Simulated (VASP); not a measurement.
# Mn3AuC (Pm-3m) in VASP: single point with r2SCAN

Aim: the single point of Mn3AuC with r2SCAN.

Everything below comes from runs of VASP 6.6.1. Logs are shortened: lines on timing, memory, paths and dates and some standing lists are left out, and cuts for length are marked.

### Step 1. The cell of the first run

Symmetry: Pm-3m, No. 221, cubic system. Conventional cell: a = 3.942 Å, b = 3.942 Å, c = 3.942 Å, α = 90.00°, β = 90.00°, γ = 90.00°. Within 3.7 Å of Au (site symmetry m-3m) lie 12 Mn at 2.79 Å and 8 C at 3.41 Å. Within 2.6 Å of Mn (site symmetry 4/mmm) lie 2 C at 1.97 Å. C (site symmetry m-3m) has 6 Mn at 1.97 Å within 2.6 Å.

### Step 2. Single point, r2SCAN

The input, POSCAR:

```
Mn3AuC
1.0
    3.9415240000      0.0000000000      0.0000000000
    0.0000000000      3.9415240000      0.0000000000
    0.0000000000      0.0000000000      3.9415240000
Au Mn C
1 3 1
Direct
    0.0000000000      0.0000000000      0.0000000000
    0.0000000000      0.5000000000      0.5000000000
    0.5000000000      0.0000000000      0.5000000000
    0.5000000000      0.5000000000      0.0000000000
    0.5000000000      0.5000000000      0.5000000000
```

The input, INCAR.step1:

```
  PREC = Accurate
  ENCUT = 660
  ISMEAR = -1
  SIGMA = 0.0372
  LREAL = False
  LASPH = True
  NELM = 120
  NBANDS = 35
  GGA = PE
  ALGO = Normal
  EDIFF = 1E-5
  LWAVE = True
  LCHARG = False
  GGA_COMPAT = False
```

The input, INCAR.step2:

```
  PREC = Accurate
  ENCUT = 660
  EDIFF = 1E-6
  ISMEAR = -1
  SIGMA = 0.0372
  LREAL = False
  LASPH = True
  NELM = 120
  ALGO = Normal
  ISIF = 2
  LWAVE = False
  LCHARG = False
  METAGGA = R2SCAN
  LMIXTAU = True
  NBANDS = 35
  ISTART = 1
  GGA_COMPAT = False
```

The input, KPOINTS:

```
regular mesh
0
Gamma
  9 9 9
```

Potentials or basis: VASP PAW PBE potentials, release 64 (Au, Mn_pv, C).

Run with:

```sh
$ cat potpaw_PBE.64/Au/POTCAR potpaw_PBE.64/Mn_pv/POTCAR potpaw_PBE.64/C/POTCAR > POTCAR
$ cp INCAR.step1 INCAR
$ mpirun -np 1 vasp_std > vasp.out
$ cp INCAR.step2 INCAR
$ mpirun -np 1 vasp_std > vasp.out
```

OUTCAR:

```text
PREC = Accurate
   ENCUT = 660
   EDIFF = 1E-6
   ISMEAR = -1
   LREAL = False
   LASPH = True
   NELM = 120
   ISIF = 2
   METAGGA = R2SCAN
   ISTART = 1

 ion  position               nearest neighbor table
   1  0.000  0.000  0.000-   2 2.79   3 2.79   4 2.79   2 2.79   3 2.79   2 2.79   4 2.79   2 2.79
                             3 2.79   4 2.79   3 2.79   4 2.79
   2  0.000  0.500  0.500-   5 1.97   5 1.97   4 2.79   1 2.79   1 2.79   4 2.79   1 2.79   3 2.79
                             1 2.79   3 2.79   4 2.79   3 2.79   4 2.79   3 2.79
   3  0.500  0.000  0.500-   5 1.97   5 1.97   4 2.79   1 2.79   1 2.79   4 2.79   2 2.79   4 2.79
                             2 2.79   4 2.79   1 2.79   2 2.79   1 2.79   2 2.79
   4  0.500  0.500  0.000-   5 1.97   5 1.97   3 2.79   1 2.79   2 2.79   3 2.79   2 2.79   1 2.79
                             3 2.79   3 2.79   1 2.79   2 2.79   2 2.79   1 2.79
   5  0.500  0.500  0.500-   2 1.97   3 1.97   4 1.97   4 1.97   3 1.97   2 1.97

  LATTYP: Found a simple cubic cell.
 ALAT       =     3.9415240000

  Lattice vectors:

 A1 = (   3.9415240000,   0.0000000000,   0.0000000000)
 A2 = (   0.0000000000,   3.9415240000,   0.0000000000)
 A3 = (   0.0000000000,   0.0000000000,   3.9415240000)

Analysis of symmetry for initial positions (statically):
=====================================================================
 Subroutine PRICEL returns:
 Original cell was already a primitive cell.

 Routine SETGRP: Setting up the symmetry group for a
 simple cubic supercell.

 Subroutine GETGRP returns: Found 48 space group operations
 (whereof 48 operations were pure point group operations)
 out of a pool of 48 trial point group operations.

The static configuration has the point symmetry O_h .

Analysis of symmetry for dynamics (positions and initial velocities):
=====================================================================
 Subroutine PRICEL returns:
 Original cell was already a primitive cell.

 Routine SETGRP: Setting up the symmetry group for a
 simple cubic supercell.

 Subroutine GETGRP returns: Found 48 space group operations
 (whereof 48 operations were pure point group operations)
 out of a pool of 48 trial point group operations.

The dynamic configuration has the point symmetry O_h .

 Subroutine INISYM returns: Found 48 space group operations
 (whereof 48 operations are pure point group operations),
 and found     1 'primitive' translations

----------------------------------------------------------------------------------------

                                     Primitive cell

  volume of cell :      61.2340

  direct lattice vectors                    reciprocal lattice vectors
     3.941524000  0.000000000  0.000000000     0.253708971  0.000000000  0.000000000
     0.000000000  3.941524000  0.000000000     0.000000000  0.253708971  0.000000000
     0.000000000  0.000000000  3.941524000     0.000000000  0.000000000  0.253708971

  length of vectors
     3.941524000  3.941524000  3.941524000     0.253708971  0.253708971  0.253708971

  position of ions in fractional coordinates (direct lattice)
     0.000000000  0.000000000  0.000000000
     0.000000000  0.500000000  0.500000000
     0.500000000  0.000000000  0.500000000
     0.500000000  0.500000000  0.000000000
     0.500000000  0.500000000  0.500000000

  ion indices of the primitive-cell ions
   primitive index   ion index
                 1           1
                 2           2
                 3           3
                 4           4
                 5           5

----------------------------------------------------------------------------------------

 KPOINTS: regular mesh

Automatic generation of k-mesh.
 Grid dimensions read from file:
 generate k-points for:    9    9    9

 Generating k-lattice:

  Cartesian coordinates                     Fractional coordinates (reciprocal lattice)
     0.028189886  0.000000000  0.000000000     0.111111111  0.000000000  0.000000000
     0.000000000  0.028189886  0.000000000     0.000000000  0.111111111  0.000000000
     0.000000000  0.000000000  0.028189886     0.000000000  0.000000000  0.111111111

  Length of vectors
     0.028189886  0.028189886  0.028189886

  Shift w.r.t. Gamma in fractional coordinates (k-lattice)
     0.000000000  0.000000000  0.000000000

 Subroutine IBZKPT returns following result:
 ===========================================

 Found     35 irreducible k-points:

 Following reciprocal coordinates:
            Coordinates               Weight
  0.000000  0.000000  0.000000      1.000000
  0.111111  0.000000  0.000000      6.000000
  0.222222  0.000000  0.000000      6.000000
  0.333333  0.000000  0.000000      6.000000
  0.444444  0.000000  0.000000      6.000000
  0.111111  0.111111  0.000000     12.000000
[... 16 lines left out ...]
  0.333333  0.333333  0.111111     24.000000
  0.444444  0.333333  0.111111     48.000000
 [... further k-points ...]
   k-points           NKPTS =     35   k-points in BZ     NKDIM =     35   number of bands    NBANDS=     35
   number of dos      NEDOS =    301   number of ions     NIONS =      5
   total plane-waves  NPLWV =  46656
   dimension x,y,z NGX =    36 NGY =   36 NGZ =   36
   dimension x,y,z NGXF=    72 NGYF=   72 NGZF=   72
   ions per type =               1   3   1
   NGX,Y,Z   is equivalent  to a cutoff of  15.18, 15.18, 15.18 a.u.
   NGXF,Y,Z  is equivalent  to a cutoff of  30.37, 30.37, 30.37 a.u.
 SYSTEM =  unknown system
   PREC   = accura    normal or accurate (medium, high low for compatibility)
   ISTART =      1    job   : 0-new  1-cont  2-samecut
   ICHARG =      0    charge: 1-file 2-atom 10-const
   ISPIN  =      1    spin polarized calculation?
   LNONCOLLINEAR =      F non collinear calculations
   LSORBIT =      F    spin-orbit coupling
   LASPH  =      T    aspherical Exc in radial PAW
   ENCUT  =  660.0 eV  48.51 Ry    6.96 a.u.   8.26  8.26  8.26*2*pi/ulx,y,z
   NELM   =    120;   NELMIN=  2; NELMDL=  0     # of ELM steps
   EDIFF  = 0.1E-05   stopping-criterion for ELM
   LREAL  =      F    real-space projection
   EDIFFG = 0.1E-04   stopping-criterion for IOM
   NSW    =      0    number of steps for IOM
   IBRION =     -1    ionic relax: 0-MD 1-quasi-New 2-CG
   NFREE  =      0    steps in history (QN), initial steepest desc. (CG)
   ISIF   =      2    stress and relaxation
   ISYM   =      2    0-nonsym 1-usesym 2-fastsym
   POTIM  = 0.5000    time-step for ionic-motion
   TEBEG  =    0.0;   TEEND  =   0.0 temperature during run
   PSTRESS=    0.0 pullay stress
   NELECT =      54.0000    total number of electrons
   NUPDOWN=      -1.0000    fix difference up-down
   EMIN   =  10.00;   EMAX   =-10.00  energy-range for DOS
   EFERMI =   0.00;   METHOD = LEGACY
   ISMEAR =    -1;   SIGMA  =   0.04  broadening in eV -4-tet -1-fermi 0-gaus
   EFERMI_NEDOS =   21; number of points for ismear=-14 and -15
   IALGO  =     38    algorithm
   IMIX   =      4    mixing-type and parameters
     AMIX     =   0.40;   BMIX     =  1.00
     AMIX_MAG =   1.60;   BMIX_MAG =  1.00
  volume/ion in A,a.u.               =      12.25        82.65
  Fermi-wavevector in a.u.,A,eV,Ry     =   1.569912  2.966703 33.533231  2.464623
  Thomas-Fermi vector in A             =   2.671724
   LORBIT       =      0    0 simple, 1 ext, 2 COOP (PROOUT), +10 PAW based schemes
   METAGGA = R2SCAN    functional components
   LHFCALC =     F    Hartree Fock is set to
   AEXX    =    0.0000 exact exchange contribution
   IVDW    =     0    specifies the selected vdW correction
   LEPSILON=     F    determine dielectric tensor
   LRPA    =     F    only Hartree local field effects (RPA)
 non-spin polarized calculation
  energy-cutoff  :      660.00
  volume of cell :       61.23
 maximum number of plane-waves:      2379
 NGX is ok and might be reduce to    36

 number of electron      53.9999997 magnetization

 Free energy of the ion-electron system (eV)
  ---------------------------------------------------
  ext. energy  EPLUGINS =         0.00000000
  ---------------------------------------------------
  free energy    TOTEN  =      -102.12634790 eV

  energy without entropy =     -102.08456821  energy(sigma->0) =     -102.10545806

 E-fermi :   8.6197     XC(G=0): -14.0409

 val. band max:        8.6043559546   @ k =   0.3333   0.1111   0.0000
 cond. band min:       8.6230293993   @ k =   0.1111   0.1111   0.0000
 fundamental gap:      0.0186734447
 Fermi energy:         8.6196703174

 k-point     1 :       0.0000    0.0000    0.0000
  band No.  band energies     occupation
      1     -41.3664      2.00000
      2     -41.3663      2.00000
      3     -41.3663      2.00000
      4     -41.1636      2.00000
      5     -41.1636      2.00000
      6     -41.1636      2.00000
[... 27 lines left out ...]
     34      12.9715      0.00000
     35      14.1661      0.00000

 k-point     2 :       0.1111    0.0000    0.0000
  band No.  band energies     occupation
      1     -41.3642      2.00000
      2     -41.3642      2.00000
      3     -41.3626      2.00000
      4     -41.1644      2.00000
      5     -41.1644      2.00000
      6     -41.1638      2.00000
[... 27 lines left out ...]
     34      12.9070      0.00000
     35      13.9047      0.00000

 k-point     3 :       0.2222    0.0000    0.0000
  band No.  band energies     occupation
      1     -41.3586      2.00000
      2     -41.3586      2.00000
      3     -41.3521      2.00000
      4     -41.1673      2.00000
      5     -41.1673      2.00000
      6     -41.1644      2.00000
[... 27 lines left out ...]
     34      12.8611      0.00000
     35      13.6260      0.00000
[... 723 lines left out ...]
 k-point    23 :       0.3333    0.3333    0.1111
  band No.  band energies     occupation
      1     -41.4114      2.00000
      2     -41.3191      2.00000
      3     -41.2719      2.00000
      4     -41.2291      2.00000
      5     -41.1924      2.00000
      6     -41.1906      2.00000
[... 27 lines left out ...]
     34      11.6139      0.00000
     35      14.2298      0.00000

 k-point    24 :       0.4444    0.3333    0.1111
  band No.  band energies     occupation
      1     -41.4176      2.00000
      2     -41.3141      2.00000
      3     -41.2581      2.00000
      4     -41.2379      2.00000
      5     -41.1999      2.00000
      6     -41.1908      2.00000
[... 27 lines left out ...]
     34      11.4031      0.00000
     35      14.3789      0.00000

 [... further k-points ...]
[... 5 lines left out ...]
  --------------------------------------------------------------------------------------
  -------------------------------------------------------------------------------------
  Total       -8.5230859     -8.5230859     -8.5230859     -0.0000000     -0.0000000      0.0000000
  in kB     -223.0051654   -223.0051654   -223.0051654     -0.0000000     -0.0000000      0.0000000
  external PRESSURE =    -223.0051654 kB  Pullay stress =       0.0000000 kB

 VOLUME and BASIS-vectors are now :
 -----------------------------------------------------------------------------
  energy-cutoff  :      660.00
  volume of cell :       61.23
      direct lattice vectors                 reciprocal lattice vectors
     3.941524000  0.000000000  0.000000000     0.253708971  0.000000000  0.000000000
     0.000000000  3.941524000  0.000000000     0.000000000  0.253708971  0.000000000
     0.000000000  0.000000000  3.941524000     0.000000000  0.000000000  0.253708971

 POSITION                                       TOTAL-FORCE (eV/Angst)
 -----------------------------------------------------------------------------------
      0.00000      0.00000      0.00000         0.000000      0.000000      0.000000
      0.00000      1.97076      1.97076         0.000000      0.000000      0.000000
      1.97076      0.00000      1.97076         0.000000      0.000000      0.000000
      1.97076      1.97076      0.00000         0.000000      0.000000      0.000000
      1.97076      1.97076      1.97076         0.000000      0.000000      0.000000
 -----------------------------------------------------------------------------------
    total drift:                                0.000000      0.000000      0.000000

  FREE ENERGIE OF THE ION-ELECTRON SYSTEM (eV)
  ---------------------------------------------------
  free  energy   TOTEN  =      -102.1263479038 eV

  energy  without entropy=     -102.0845682123  energy(sigma->0) =     -102.10545806
```

Wall time 5.3 min (1 thread of Intel Xeon (Emerald Rapids), shared host); peak memory 0.28 GiB.

Results:

```
Free energy            : -102.1263 eV
Pressure               : -22.3 GPa
Band gap on the k mesh : zero (bands 27 and 28 overlap by 0.75 eV)
```

Levels at points of the mesh, in eV from the Fermi level:
| k point | band 25 | band 26 | band 27 | band 28 | band 29 | band 30 |
| --- | --- | --- | --- | --- | --- | --- |
| (0.00, 0.00, 0.00) | 0.03 | 0.03 | 0.65 | 0.68 | 0.68 | 0.68 |

Caveat: the cell stands under tension; the PAW data sets were made with another functional, which shifts forces and pressure a little; spin-orbit coupling is left out, which moves the levels of the heavy elements; the run has no spin polarisation. Spin polarisation is off, so any magnetic state and its effect on volume and gap are missing.
